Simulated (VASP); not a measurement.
Set up this calculation in VASP 6.6.1, as the native input.

- Task: single point
- Functional: PBE
- Potentials or basis: VASP PAW PBE potentials, release 64 (Si, C)
- Cutoff: 520 eV
- k mesh: 2 × 2 × 2
- Occupations: gaussian, width 0.05 eV
- Spin: collinear spin
- Dipole correction: no
- Further INCAR settings: LREAL = Auto; ALGO = Normal; EDIFF = 1e-06; NBANDS = 132

The structure of Si25C24 (a cell with a defect) lies in POSCAR:

```
Si25C24
1.0
   -6.1556000000      0.0000000000      0.0000000000
   -3.0778000000     -5.3350000000      0.0000000000
   -3.0778000000      0.0000000000     15.1219000000
Si C
25 24
Direct
    0.9873500999      0.1637138490      0.8610609619
    0.4868052307      0.1663157607      0.8595352430
    0.9873385316      0.6676847227      0.8610530933
    0.4834381126      0.6676722421      0.8610638608
    0.9072486678      0.8322541732      0.3530069825
    0.4070119107      0.8330659483      0.3527207508
    0.9072313532      0.3335277045      0.3530153157
    0.4060176820      0.3335143565      0.3529939243
    0.9901532427      0.4998750253      0.5196396894
    0.4915715699      0.5020426253      0.5146499163
    0.9949055608     -0.0012679367      0.5146494730
    0.4917274760     -0.0010751512      0.5146454097
    0.7375699655      0.4994861801      0.0249674465
    0.2379638599      0.4990867454      0.0245938789
    0.7371451016      0.9999421129      0.0247207961
    0.2377718220      0.9999560042      0.0247290863
    0.7454386033      0.8079003365      0.7007042030
    0.2349066650      0.8330925744      0.6967500985
    0.7453543969      0.3457516065      0.7007282212
    0.2076202619      0.3457365138      0.7007404470
    0.8217786441      0.1662849683      0.1898341754
    0.3219144483      0.1665422867      0.1892879535
    0.8223182679      0.6661916396      0.1892362288
    0.3219299456      0.6662157954      0.1892382297
    0.6097125224      0.1665118971      0.6137044867
    0.9261765155      0.4998156466      0.6473054936
    0.4233838148      0.5020250138      0.6506282689
    0.9267843935      0.9986506970      0.6506382960
    0.4234474227      0.9987578684      0.6506547680
    0.6755909121      0.4994276533      0.1490557665
    0.1757619583      0.4994395585      0.1487253855
    0.6755111773     -0.0002942315      0.1489120778
    0.1755054035     -0.0002750628      0.1489175713
    0.9246405223      0.1662769658      0.9840030608
    0.4251341986      0.1663010661      0.9830124216
    0.9245782608      0.6663943637      0.9840114793
    0.4245900328      0.6664049730      0.9840215381
    0.8479773366      0.8263578910      0.4777262776
    0.3444291521      0.8331721891      0.4780032596
    0.8478628607      0.3364596779      0.4777442072
    0.3376841497      0.3366191155      0.4777049707
    0.6735843747      0.8316307915      0.8206888931
    0.1736439155      0.8330772342      0.8191384002
    0.6735606863      0.3338122285      0.8207128666
    0.1713740502      0.3338179354      0.8207189359
    0.7596029967      0.1663259048      0.3142580308
    0.2602408438      0.1660101348      0.3132187179
    0.7598164247      0.6665037994      0.3131942376
    0.2602474689      0.6665518910      0.3131915443
```

The input as run:

INCAR

```
SYSTEM = Si25C24
ALGO = Normal ; EDIFF = 1E-6
ENCUT = 520 ; GGA = PE
GGA_COMPAT = .FALSE. ; ISIF = 2
ISMEAR = 0 ; ISPIN = 2
KPAR = 2 ; LASPH = .TRUE.
LCHARG = .FALSE. ; LORBIT = 11
LREAL = Auto ; LWAVE = .FALSE.
MAGMOM = 0 0 0 0 0.01 0 0.01 0.01 0 0.01 0.01 0.01 0 0 0 0 0 0 0 0 0 0 0 0 0 0 0 0 0 0 0 0 0 0 0 0 0 0 -0.01 0 0 0 0 0 0 0 0 0 0 ; NBANDS = 132
NCORE = 2 ; NELM = 200
PREC = Accurate ; SIGMA = 0.05
```

KPOINTS

```
k-points
0
G
  2 2 2
  0 0 0
```

Potentials or basis: VASP PAW PBE potentials, release 64 (Si, C).

The run is started by

```bash
$ cat potpaw_PBE.64/Si/POTCAR potpaw_PBE.64/C/POTCAR > POTCAR
$ mpirun -np 4 vasp_std > vasp.out
```

It gave:

| Quantity | Value |
| --- | --- |
| Pressure | 8.8 GPa |
| Largest force | 0.025 eV/Å |
| Net moment | 0.49 μB per cell |
| Valence electrons inside the program's atomic spheres | Si 1.68, 1.67, 1.65, 1.64, 1.83 (each value once); C 2.59, 2.49, 2.56, 2.57, 2.58 (each value once) |

Caveat: the k points lie up to 0.60 Å⁻¹ apart.

Run time: 15 min on 4 MPI ranks on Intel(R) Xeon(R) Platinum 8488C (Sapphire Rapids), with other jobs on the host, peak memory 0.66 GiB a rank.
